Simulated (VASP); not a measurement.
# YbB2H (P1) in VASP: single point with r2SCAN

Aim: the single point of YbB2H with r2SCAN.

All numbers are computed with VASP 6.6.1; they aren't measurements. Logs are shortened: lines on timing, memory, paths and dates and some standing lists are left out, and cuts for length are marked.

### Step 1. The cell of the first run

The typed cell holds 8 atoms: a = 5.932 Å, b = 3.651 Å, c = 4.316 Å, α = 89.90°, β = 109.97°, γ = 89.91°.

### Step 2. Single point, r2SCAN, collinear spin, zero start

POSCAR reads:

```
YbB2H
1.0
    5.9322800000      0.0046850000     -0.0349240000
    0.0028570000      3.6513060000      0.0042180000
   -1.4502510000      0.0036220000      4.0654290000
B Yb H
4 2 2
Direct
    0.5536930000      0.7556140000      0.7251630000
    0.4243570000      0.2873490000      0.2076150000
    0.0863920000      0.7535710000      0.8014070000
    0.9457960000      0.2362410000      0.2152470000
    0.1853480000      0.7195730000      0.3161180000
    0.8145820000      0.2377110000      0.6953930000
    0.5835700000      0.7417460000      0.9732630000
    0.4235940000      0.2365600000      0.0034730000
```

INCAR.step1 reads:

```
SYSTEM = YbB2H
ALGO     = Normal         ! electronic algorithm
EDIFF    = 1E-4           ! SCF threshold, eV
ENCUT    = 520            ! plane-wave cutoff, eV
GGA      = PE             ! functional
ISMEAR   = -5             ! smearing method
ISPIN    = 2              ! spin polarisation
LASPH    = .True.         ! aspherical terms in the spheres
LCHARG   = .False.        ! write CHGCAR
LMAXMIX  = 6              ! l up to which the mixer works
LREAL    = .False.        ! projectors in reciprocal space
LWAVE    = .True.         ! write WAVECAR
MAGMOM   = 0 0 0 0 0 0 0 0 ! initial moments
NBANDS   = 45             ! bands
NELM     = 150            ! most SCF steps
PREC     = Accurate       ! precision mode
SIGMA    = 0.2639         ! smearing width, eV
```

INCAR.step2 reads:

```
SYSTEM = YbB2H
ALGO     = Normal         ! electronic algorithm
EDIFF    = 1E-7           ! SCF threshold, eV
ENCUT    = 520            ! plane-wave cutoff, eV
ISIF     = 2              ! what is computed and relaxed
ISMEAR   = 0              ! smearing method
ISPIN    = 2              ! spin polarisation
ISTART   = 1            
LASPH    = .True.         ! aspherical terms in the spheres
LCHARG   = .False.        ! write CHGCAR
LMAXMIX  = 6              ! l up to which the mixer works
LMIXTAU  = .True.       
LORBIT   = 10             ! projections on sites
LREAL    = .False.        ! projectors in reciprocal space
LWAVE    = .False.        ! write WAVECAR
MAGMOM   = 0 0 0 0 0 0 0 0 ! initial moments
METAGGA  = R2SCAN         ! meta-GGA
NBANDS   = 45             ! bands
NELM     = 150            ! most SCF steps
PREC     = Accurate       ! precision mode
SIGMA    = 0.2639         ! smearing width, eV
```

KPOINTS reads:

```
Automatic mesh
0
Gamma
  3 5 5
  0 0.5 0
```

Potentials or basis: VASP PAW PBE potentials, release 64 (B, Yb, H).

The run is started by

```console
> cat potpaw_PBE.64/B/POTCAR potpaw_PBE.64/Yb/POTCAR potpaw_PBE.64/H/POTCAR > POTCAR
> cp INCAR.step1 INCAR
> mpirun -np 1 vasp_std > vasp.out
> cp INCAR.step2 INCAR
> mpirun -np 1 vasp_std > vasp.out
```

OUTCAR:

```text
SYSTEM = YbB2H
   EDIFF = 1E-7
   ENCUT = 520
   ISIF = 2
   ISMEAR = 0
   ISPIN = 2
   ISTART = 1
   LASPH = .True.
   LORBIT = 10
   LREAL = .False.
   METAGGA = R2SCAN
   NELM = 150
   PREC = Accurate

 ion  position               nearest neighbor table
   1  0.554  0.756  0.725-   7 1.03   5 2.30   6 2.38   6 2.47
   2  0.424  0.287  0.208-   8 0.90   5 2.27   6 2.55   5 2.64
   3  0.086  0.754  0.801-   5 2.10   6 2.33   5 2.36   6 2.42
   4  0.946  0.236  0.215-   6 2.11   5 2.22   5 2.31   6 2.45
   5  0.185  0.720  0.316-   3 2.10   4 2.22   2 2.27   1 2.30   4 2.31   3 2.36   2 2.64   6 3.33
                             6 3.40   6 3.62   6 3.68
   6  0.815  0.238  0.695-   4 2.11   3 2.33   1 2.38   3 2.42   4 2.45   1 2.47   2 2.55   5 3.33
                             5 3.40   5 3.62   5 3.68
   7  0.584  0.742  0.973-   1 1.03
   8  0.424  0.237  0.003-   2 0.90

  LATTYP: Found a triclinic cell.
 ALAT       =     6.0277378442
 B/A-ratio  =     0.7160827159
 C/A-ratio  =     0.6057512202
 COS(alpha) =     0.0016642792
 COS(beta)  =     0.0027323755
 COS(gamma) =     0.3799577457

  Lattice vectors:

 A1 = (  -4.4820290000,  -0.0083070000,  -4.0305050000)
 A2 = (   1.4502510000,  -0.0036220000,  -4.0654290000)
 A3 = (  -0.0028570000,  -3.6513060000,  -0.0042180000)

Analysis of symmetry for initial positions (statically):
=====================================================================
 Subroutine PRICEL returns:
 Original cell was already a primitive cell.

 Routine SETGRP: Setting up the symmetry group for a
 triclinic supercell.

 Subroutine GETGRP returns: Found  1 space group operations
 (whereof  1 operations were pure point group operations)
 out of a pool of  2 trial point group operations.

The static configuration has the point symmetry C_1 .

Analysis of symmetry for dynamics (positions and initial velocities):
=====================================================================
 Subroutine PRICEL returns:
 Original cell was already a primitive cell.

 Routine SETGRP: Setting up the symmetry group for a
 triclinic supercell.

 Subroutine GETGRP returns: Found  1 space group operations
 (whereof  1 operations were pure point group operations)
 out of a pool of  2 trial point group operations.

The dynamic configuration has the point symmetry C_1 .

Analysis of structural, dynamic, and magnetic symmetry:
=====================================================================
 Subroutine PRICEL returns:
 Original cell was already a primitive cell.

 Routine SETGRP: Setting up the symmetry group for a
 triclinic supercell.

 Subroutine GETGRP returns: Found  1 space group operations
 (whereof  1 operations were pure point group operations)
 out of a pool of  2 trial point group operations.

The overall configuration has the point symmetry C_1 .

 Subroutine INISYM returns: Found  1 space group operations
 (whereof  1 operations are pure point group operations),
 and found     1 'primitive' translations

----------------------------------------------------------------------------------------

                                     Primitive cell

  volume of cell :      87.8744

  direct lattice vectors                    reciprocal lattice vectors
     5.932280000  0.004685000 -0.034924000     0.168924169 -0.000201789  0.060260104
     0.002857000  3.651306000  0.004218000    -0.000218187  0.273875151 -0.000321836
    -1.450251000  0.003622000  4.065429000     0.001451367 -0.000285887  0.246494498

  length of vectors
     5.932384650  3.651309554  4.316358886     0.179350762  0.273875427  0.246498937

  position of ions in fractional coordinates (direct lattice)
     0.553693000  0.755614000  0.725163000
     0.424357000  0.287349000  0.207615000
     0.086392000  0.753571000  0.801407000
     0.945796000  0.236241000  0.215247000
     0.185348000  0.719573000  0.316118000
     0.814582000  0.237711000  0.695393000
     0.583570000  0.741746000  0.973263000
     0.423594000  0.236560000  0.003473000

  ion indices of the primitive-cell ions
   primitive index   ion index
                 1           1
                 2           2
[... 38 lines left out ...]
  0.000000  0.300000  0.000000      2.000000
  0.333333  0.300000 -0.000000      2.000000
 -0.333333  0.300000  0.000000      2.000000
[... 16 lines left out ...]
 -0.333333 -0.100000  0.200000      2.000000
  0.000000  0.100000  0.400000      2.000000
 [... further k-points ...]
   k-points           NKPTS =     38   k-points in BZ     NKDIM =     38   number of bands    NBANDS=     45
   number of dos      NEDOS =    301   number of ions     NIONS =      8
   total plane-waves  NPLWV =  43008
   dimension x,y,z NGX =    48 NGY =   28 NGZ =   32
   dimension x,y,z NGXF=    96 NGYF=   56 NGZF=   64
   ions per type =               4   2   2
   NGX,Y,Z   is equivalent  to a cutoff of  13.45, 12.75, 12.32 a.u.
   NGXF,Y,Z  is equivalent  to a cutoff of  26.90, 25.50, 24.65 a.u.
 SYSTEM =  YbB2H
   PREC   = accura    normal or accurate (medium, high low for compatibility)
   ISTART =      1    job   : 0-new  1-cont  2-samecut
   ICHARG =      0    charge: 1-file 2-atom 10-const
   ISPIN  =      2    spin polarized calculation?
   LNONCOLLINEAR =      F non collinear calculations
   LSORBIT =      F    spin-orbit coupling
   LASPH  =      T    aspherical Exc in radial PAW
   ENCUT  =  520.0 eV  38.22 Ry    6.18 a.u.  11.03  6.79  8.03*2*pi/ulx,y,z
   NELM   =    150;   NELMIN=  2; NELMDL=  0     # of ELM steps
   EDIFF  = 0.1E-06   stopping-criterion for ELM
   LREAL  =      F    real-space projection
   EDIFFG = 0.1E-05   stopping-criterion for IOM
   NSW    =      0    number of steps for IOM
   IBRION =     -1    ionic relax: 0-MD 1-quasi-New 2-CG
   NFREE  =      0    steps in history (QN), initial steepest desc. (CG)
   ISIF   =      2    stress and relaxation
   ISYM   =      2    0-nonsym 1-usesym 2-fastsym
   POTIM  = 0.5000    time-step for ionic-motion
   TEBEG  =    0.0;   TEEND  =   0.0 temperature during run
   PSTRESS=    0.0 pullay stress
   NELECT =      62.0000    total number of electrons
   NUPDOWN=      -1.0000    fix difference up-down
   EMIN   =  10.00;   EMAX   =-10.00  energy-range for DOS
   EFERMI =   0.00;   METHOD = LEGACY
   ISMEAR =     0;   SIGMA  =   0.26  broadening in eV -4-tet -1-fermi 0-gaus
   EFERMI_NEDOS =   21; number of points for ismear=-14 and -15
   IALGO  =     38    algorithm
   IMIX   =      4    mixing-type and parameters
     AMIX     =   0.40;   BMIX     =  1.00
     AMIX_MAG =   1.60;   BMIX_MAG =  1.00
  volume/ion in A,a.u.               =      10.98        74.13
  Fermi-wavevector in a.u.,A,eV,Ry     =   1.457420  2.754124 28.899752  2.124072
  Thomas-Fermi vector in A             =   2.574223
   LORBIT       =     10    0 simple, 1 ext, 2 COOP (PROOUT), +10 PAW based schemes
   METAGGA = R2SCAN    functional components
   LHFCALC =     F    Hartree Fock is set to
   AEXX    =    0.0000 exact exchange contribution
   IVDW    =     0    specifies the selected vdW correction
   LEPSILON=     F    determine dielectric tensor
   LRPA    =     F    only Hartree local field effects (RPA)
 spin polarized calculation
 Gauss-broadening in eV      SIGMA  =   0.26
  energy-cutoff  :      520.00
  volume of cell :       87.87
 maximum number of plane-waves:      2385
 NGX is ok and might be reduce to    48
   NGX = 23   NGY = 13   NGZ = 17

 number of electron      62.0000001 magnetization       0.0000592

 number of electron      62.0000001 magnetization      -0.0000196

 Free energy of the ion-electron system (eV)
  ---------------------------------------------------
  ext. energy  EPLUGINS =         0.00000000
  ---------------------------------------------------
  free energy    TOTEN  =       -94.42665921 eV

  energy without entropy =      -94.27017486  energy(sigma->0) =      -94.34841703

 E-fermi :   2.4235     XC(G=0): -11.8396

 val. band max:        2.4110225751   @ k =   0.0000   0.3000   0.0000
 cond. band min:       2.4238147602   @ k =   0.3333   0.5000   0.2000
 fundamental gap:      0.0127921851
 Fermi energy:         2.4234728114

 spin component 1

 k-point     1 :       0.0000    0.1000    0.0000
  band No.  band energies     occupation
      1     -49.9807      1.00000
      2     -49.8766      1.00000
      3     -22.0295      1.00000
      4     -21.7361      1.00000
      5     -21.6820      1.00000
      6     -21.5622      1.00000
[... 1093 lines left out ...]
     42      10.5467      0.00000
     43      11.5359      0.00000

 [... further k-points ...]

 spin component 2

 k-point     1 :       0.0000    0.1000    0.0000
  band No.  band energies     occupation
      1     -49.9807      1.00000
      2     -49.8766      1.00000
      3     -22.0295      1.00000
      4     -21.7361      1.00000
      5     -21.6820      1.00000
      6     -21.5622      1.00000
[... 1093 lines left out ...]
     42      10.5467      0.00000
     43      11.5359      0.00000

 [... further k-points ...]

 [bands above 43 left out]

------------------------ aborting loop because EDIFF is reached ----------------------------------------

  FORCE on cell =-STRESS in cart. coord.  units (eV):
  Direction    XX          YY          ZZ          XY          YZ          ZX
  --------------------------------------------------------------------------------------
  -------------------------------------------------------------------------------------
  Total        8.2207358     11.9729678     31.0416882     -1.3696468      2.7484650     -3.4159915
  in kB      149.8852507    218.2981333    565.9701691    -24.9721990     50.1116174    -62.2823507
  external PRESSURE =     311.3845177 kB  Pullay stress =       0.0000000 kB

 VOLUME and BASIS-vectors are now :
 -----------------------------------------------------------------------------
  energy-cutoff  :      520.00
  volume of cell :       87.87
      direct lattice vectors                 reciprocal lattice vectors
     5.932280000  0.004685000 -0.034924000     0.168924169 -0.000201789  0.060260104
     0.002857000  3.651306000  0.004218000    -0.000218187  0.273875151 -0.000321836
    -1.450251000  0.003622000  4.065429000     0.001451367 -0.000285887  0.246494498

 POSITION                                       TOTAL-FORCE (eV/Angst)
 -----------------------------------------------------------------------------------
      2.23515      2.76420      2.93195         1.382756      0.245844     -6.337186
      2.21713      1.05194      0.83044        -5.634336      2.316896     13.720182
     -0.64759      2.75483      3.25822        -0.016441     -0.244471     -2.409977
      5.29924      0.86780      0.84304        -0.060711     -0.796108      2.811206
      0.64314      2.62939      1.28172         0.857642      1.463065      3.154528
      3.82451      0.87429      2.79963        -1.159548      0.754808     -3.387359
      2.05254      2.71460      3.93948        -0.945168     -0.419166      5.969287
      2.50852      0.86575      0.00032         5.575805     -3.320866    -13.520681
 -----------------------------------------------------------------------------------
    total drift:                               -0.005234      0.003238     -0.005780

  FREE ENERGIE OF THE ION-ELECTRON SYSTEM (eV)
  ---------------------------------------------------
  free  energy   TOTEN  =       -94.4266592098 eV

  energy  without entropy=      -94.2701748565  energy(sigma->0) =      -94.34841703

 total charge

# of ion       s       p       d       f       tot
--------------------------------------------------
    1        0.841   1.073   0.000   0.000   1.914
    2        0.865   1.133   0.000   0.000   1.998
    3        0.867   0.887   0.000   0.000   1.754
    4        0.886   0.906   0.000   0.000   1.793
    5        2.235   6.174   0.976  13.309  22.694
    6        2.203   6.122   0.820  13.333  22.479
    7        0.710   0.052   0.000   0.000   0.762
    8        0.839   0.081   0.000   0.000   0.919
--------------------------------------------------
tot          9.446  16.428   1.796  26.642  54.312

 magnetization (x)

# of ion       s       p       d       f       tot
--------------------------------------------------
    1       -0.000  -0.000   0.000   0.000  -0.000
    2       -0.000   0.000   0.000   0.000   0.000
    3       -0.000  -0.000   0.000   0.000  -0.000
    4       -0.000   0.000   0.000   0.000   0.000
    5        0.000   0.000   0.000   0.000   0.000
    6        0.000   0.000   0.000  -0.000  -0.000
    7        0.000  -0.000   0.000   0.000   0.000
    8       -0.000  -0.000   0.000   0.000  -0.000
--------------------------------------------------
tot         -0.000  -0.000   0.000  -0.000  -0.000
```

It took 63 min on 1 thread of Intel Xeon Platinum 8375C at 2.90GHz (Ice Lake), shared host; peak memory 0.44 GiB.

What came out:

```yaml
Free_energy: -94.4267 eV
Pressure: 31.1 GPa
Largest_force: 15.012 eV/Å
Band_gap_on_the_k_mesh: zero (filled and empty bands overlap)
Net_moment: 0.00 μB per cell
Valence_electrons_inside_the_program's_atomic_spheres: B 1.91, 2.00, 1.75, 1.79; Yb 22.69, 22.48; H 0.76, 0.92
```

Forces in eV/Å, atoms in the order of the input:
```
B     1.383   0.246  -6.337
B    -5.634   2.317  13.720
B    -0.016  -0.244  -2.410
B    -0.061  -0.796   2.811
Yb    0.858   1.463   3.155
Yb   -1.160   0.755  -3.387
H    -0.945  -0.419   5.969
H     5.576  -3.321 -13.521
```

Caveat: the k points lie up to 0.38 Å⁻¹ apart; so wide a smearing shifts energies and pressures; the PAW data sets were made with another functional, which shifts forces and pressure a little; spin-orbit coupling is left out, which moves the levels of the heavy elements.
